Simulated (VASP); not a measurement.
A run of VASP 6.6.1 is set up as follows.

File INCAR:

```
PREC     = Accurate       # precision mode
ENCUT    = 500            # plane-wave cutoff, eV
EDIFF    = 1E-7           # SCF threshold, eV
ISMEAR   = -1             # smearing method
SIGMA    = 0.1            # smearing width, eV
LREAL    = False          # projectors in reciprocal space
LASPH    = True           # aspherical terms in the spheres
NELM     = 120            # most SCF steps
ALGO     = Normal         # electronic algorithm
ISIF     = 3              # what is computed and relaxed
LWAVE    = False          # write WAVECAR
LCHARG   = False          # write CHGCAR
GGA      = PS             # functional
IBRION   = 2              # ionic algorithm
NSW      = 100            # ionic steps
EDIFFG   = -0.002         # ionic threshold
GGA_COMPAT= False        
NELMIN   = 4
```

Contents of KPOINTS:

```
Automatic mesh
0
Gamma
  12 12 8
```

File POSCAR:

```
Hf
1.0
    3.1967000000      0.0000000000      0.0000000000
   -1.5983500000      2.7684234083      0.0000000000
    0.0000000000      0.0000000000      5.0578000000
Hf
2
Direct
    0.3333333333      0.6666666667      0.2500000000
    0.6666666667      0.3333333333      0.7500000000
```

Potentials or basis: VASP PAW PBE potentials, release 64 (Hf_pv).

The run is started by

```console
$ cat potpaw_PBE.64/Hf_pv/POTCAR > POTCAR
$ mpirun -np 1 vasp_std > vasp.out
```

**Question.** Predict the band gap on the k mesh.

**Answer.** Zero (bands 10 and 11 overlap by 1.42 eV).

**Question.** Estimate the relaxed cell.

**Answer.** a = 3.155 Å, b = 3.155 Å, c = 4.999 Å, α = 90.00°, β = 90.00°, γ = 120.00°.

The path:
```
step  energy change (eV)  largest force (eV/Å)  pressure (GPa)  volume (Å³)
   1              0.0000                0.0000           -4.09        44.76
   2              0.0112                0.0000            5.69        41.16
   3             -0.0219                0.0000           -0.04        43.11
   4             -0.0219                0.0000            0.05        43.07
   5             -0.0219                0.0000            0.05        43.07
   6             -0.0219                0.0000            0.05        43.07
   7             -0.0219                0.0000           -0.05        43.11
   8             -0.0219                0.0000            0.00        43.09
```

Caveat: the PAW data sets were made with another functional, which shifts forces and pressure a little; spin-orbit coupling is left out, which moves the levels of the heavy elements.

Cost: the PBEsol cell relaxation behind this (2 atoms in its input) took 89 s on one MPI rank of Intel Xeon (Emerald Rapids). The host was shared with other jobs.
